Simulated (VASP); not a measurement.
Here is a VASP 6.6.1 calculation.

The input INCAR:

```
PREC = Accurate ; ENCUT = 600
EDIFF = 1E-6 ; ISMEAR = 0
SIGMA = 0.1 ; LREAL = False
LASPH = True ; NELM = 120
ALGO = Normal ; ISIF = 2
LWAVE = False ; LCHARG = False
GGA = PE ; IVDW = 12
NBANDS = 15 ; GGA_COMPAT = False
```

Contents of KPOINTS:

```
Automatic mesh
0
Gamma
  6 6 6
```

The input POSCAR:

```
SrO
1.0
    0.0000000000      2.5806600000      2.5806600000
    2.5806600000      0.0000000000      2.5806600000
    2.5806600000      2.5806600000      0.0000000000
Sr O
1 1
Direct
    0.0000000000      0.0000000000      0.0000000000
    0.5000000000      0.5000000000      0.5000000000
```

Potentials or basis: VASP PAW PBE potentials, release 64 (Sr_sv, O).

Launch:

```bash
$ cat potpaw_PBE.64/Sr_sv/POTCAR potpaw_PBE.64/O/POTCAR > POTCAR
$ mpirun -np 1 vasp_std > vasp.out
```

(1) Predict the band gap on the k mesh.

(2) Predict the pressure.

(3) Estimate the dispersion energy per atom.

Results:

(1) 3.27 eV (least direct gap 3.37 eV).

(2) -0.2 GPa.

(3) -0.243 eV.

Time and hardware: the PBE+D3(BJ) single point behind this (2 atoms in its input) took 15 s of wall time on one MPI rank of Intel Xeon 8481C. The host was shared with other jobs.
